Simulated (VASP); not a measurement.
A run of VASP 6.6.1:

Contents of INCAR:

```
SYSTEM = Si16H6O
  PREC = Accurate
  ENCUT = 520
  EDIFF = 1E-6
  ISMEAR = -1
  SIGMA = 0.02
  LREAL = Auto
  LASPH = .True.
  NELM = 100
  ALGO = Normal
  ISIF = 2
  LWAVE = .False.
  LCHARG = .True.
  GGA = PS
  LELF = .True.
  LVHAR = .True.
  NBANDS = 55
```

File KPOINTS:

```
regular mesh
0
Gamma
  2 2 1
  0 0 0
```

POSCAR

```
Si16H6O
1.0
    7.6791800000      0.0000000000      0.0000000000
    3.8395900000      6.6503650000      0.0000000000
    0.0000000000      0.0000000000     18.4187650000
H Si O
6 16 1
Direct
    0.1666668792      0.1666675438      0.0542924566
    0.6666681814      0.1666675438      0.0542924566
    0.1666662146      0.6666701752      0.0542924566
    0.6666675168      0.6666701752      0.0542924566
    0.6813179834      0.2904051131      0.4441177245
    0.6393638456      0.5287830066      0.4400946535
    0.1666668792      0.1666675438      0.1357311416
    0.6666681814      0.1666675438      0.1357311416
    0.1666662146      0.6666701752      0.1357311416
    0.6666675168      0.6666701752      0.1357311416
   -0.1789670213      0.3454847967      0.1749520123
    0.3501632237      0.3313201606      0.1783235738
   -0.1674319868      0.8143162067      0.1806635787
    0.3461985187      0.8483143406      0.1778077955
   -0.2042933454      0.3295157484      0.2953889688
    0.2639032573      0.2941041582      0.2999115304
   -0.1699075367      0.7935353924      0.3055579459
    0.2449413049      0.8291123871      0.3128277059
   -0.0802467523      0.0170667324      0.3559359164
    0.4566287150     -0.0458471076      0.3078110829
   -0.0635189446      0.4861387307      0.3587482657
    0.4643723760      0.4795826996      0.3284585041
    0.5754927702      0.4436899328      0.4400132148
```

Potentials or basis: VASP PAW PBE potentials, release 64 (H, Si, O).

Launch:

```bash
$ cat potpaw_PBE.64/H/POTCAR potpaw_PBE.64/Si/POTCAR potpaw_PBE.64/O/POTCAR > POTCAR
$ mpirun -np 1 vasp_std > vasp.out
```

Hardware: 1 thread of Intel(R) Xeon(R) 6975P-C (Granite Rapids), on a shared host.

Task: Estimate the wall time of this run.

Result: It took 5.8 min on 1 thread of Intel(R) Xeon(R) 6975P-C (Granite Rapids) (shared host), peak memory 0.97 GiB. Counts: scf iterations 24, k points 4.
